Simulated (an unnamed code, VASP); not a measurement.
**One calculation of PbO, two programs**

```xyz
2
Lattice="3.2704 0.0000 0.0000 0.0000 3.2704 0.0000 0.0000 0.0000 3.2704" Properties=species:S:1:pos:R:3 pbc="T T T"
O     1.6352    1.6352    1.6352
Pb    0.0000    0.0000    0.0000
```

Alike in both runs: task single point; functional PBEsol; k mesh 6 × 6 × 6; occupations gaussian, width 0.1 eV; no spin polarisation.

```csv
,VASP,unnamed code
version,VASP 6.6.1,unnamed code
potentials or method,"VASP PAW PBE potentials, release 64 (O, Pb_d)","scalar-relativistic, plane waves, PAW"
plane-wave cutoff (eV),600,420
valence electrons in the cell,20,20
```

```csv
,VASP,unnamed code,unnamed code less VASP
gap on the k mesh at the Fermi level (eV),0.49,0.49,+0.003
least direct gap on the mesh (eV),0.69,0.69,0.000
pressure (GPa),-8.9,-8.9,+0.07
```

VASP's potentials were made for PBE, not for PBEsol. The functional is the same, so the differences come from potentials, cutoffs and numerics.

Neither program's run includes spin-orbit coupling.

Cost of the runs:

|  | VASP | unnamed code |
| --- | --- | --- |
| wall time | not given | 2.4 s |
| run on | 1 core | 1 thread |
| processor | AMD EPYC 7R13 | not recorded |
| launch command | `mpirun -np 1 vasp_std > vasp.out` | `dft run input.yaml --threads 1 --pin off --max-ram 1331MiB --backend cpu --events-out ev --progress --plain --runs-dir out` |

Each run was timed once on a host shared with other jobs, which can slow it. A time includes anything else that the run computed. The unnamed code was a development build.
